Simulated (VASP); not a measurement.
Input of a VASP 6.6.1 run:

Contents of INCAR:

```
SYSTEM = CdPd
ALGO = Normal
EDIFF = 1E-6
ENCUT = 500
GGA_COMPAT = .FALSE.
ISIF = 2
ISMEAR = 0
LASPH = .TRUE.
LCHARG = .FALSE.
LREAL = .FALSE.
LWAVE = .FALSE.
NBANDS = 18
NELM = 120
PREC = Accurate
SIGMA = 0.15
```

The input KPOINTS:

```
k-points
0
G
  16 16 14
  0 0 0
```

Contents of POSCAR:

```
CdPd
1.0
    3.0276000000      0.0000000000      0.0000000000
    0.0000000000      3.0276000000      0.0000000000
    0.0000000000      0.0000000000      3.6310000000
Cd Pd
1 1
Direct
    0.0000000000      0.0000000000      0.0000000000
    0.5000000000      0.5000000000      0.5000000000
```

Potentials or basis: VASP PAW LDA potentials, release 64 (Cd, Pd).

Run with:

```console
$ cat potpaw_LDA.64/Cd/POTCAR potpaw_LDA.64/Pd/POTCAR > POTCAR
$ mpirun -np 1 vasp_std > vasp.out
```

Estimate the pressure.

-4.9 GPa.

What does it give for the band gap on the k mesh?

Zero (bands 11 and 12 overlap by 5.41 eV).

Stress tensor (GPa, compression positive):
```
-5.19  0.00  0.00
 0.00 -5.19  0.00
 0.00  0.00 -4.27
```

Caveat: the cell stands under tension.

Timing: the LDA single point behind this (2 atoms in its input) took 2 min of wall time on one MPI rank of AMD EPYC 7R43 (Zen 3). The host was shared with other jobs.
